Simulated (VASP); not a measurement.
Input of a VASP 6.6.1 run:

Contents of INCAR:

```
SYSTEM = ScAl3
PREC     = Accurate       ! precision mode
ENCUT    = 500            ! plane-wave cutoff, eV
EDIFF    = 1E-6           ! SCF threshold, eV
ISMEAR   = -1             ! smearing method
SIGMA    = 0.05           ! smearing width, eV
LREAL    = .False.        ! projectors in reciprocal space
LASPH    = .True.         ! aspherical terms in the spheres
NELM     = 120            ! most SCF steps
ALGO     = Normal         ! electronic algorithm
ISIF     = 2              ! what is computed and relaxed
LWAVE    = .False.        ! write WAVECAR
LCHARG   = .False.        ! write CHGCAR
GGA      = PE             ! functional
NBANDS   = 18             ! bands
GGA_COMPAT= .False.
```

Contents of KPOINTS:

```
Automatic mesh
0
Gamma
  6 6 6
  0 0 0
```

Contents of POSCAR:

```
ScAl3
1.0
    4.0878065700      0.0000000000      0.0000000000
    0.0000000000      4.0878065700      0.0000000000
    0.0000000000      0.0000000000      4.0878065700
Sc Al
1 3
Direct
    0.0000000000      0.0000000000      0.0000000000
    0.4999999988      0.0000000000      0.4999999988
    0.0000000000      0.4999999988      0.4999999988
    0.4999999988      0.4999999988      0.0000000000
```

Potentials or basis: VASP PAW PBE potentials, release 64 (Sc_sv, Al).

Command:

```sh
$ cat potpaw_PBE.64/Sc_sv/POTCAR potpaw_PBE.64/Al/POTCAR > POTCAR
$ mpirun -np 1 vasp_std > vasp.out
```

Problem. Predict the pressure.

Solution. 1.1 GPa.

Problem. Predict the band gap on the k mesh.

Solution. Zero (bands 10 and 11 overlap by 3.83 eV).

Time and hardware: the PBE single point behind this (4 atoms in its input) needed 19 s of wall time on one MPI rank of Intel Xeon 8481C. The host was shared with other jobs, which can slow a run.
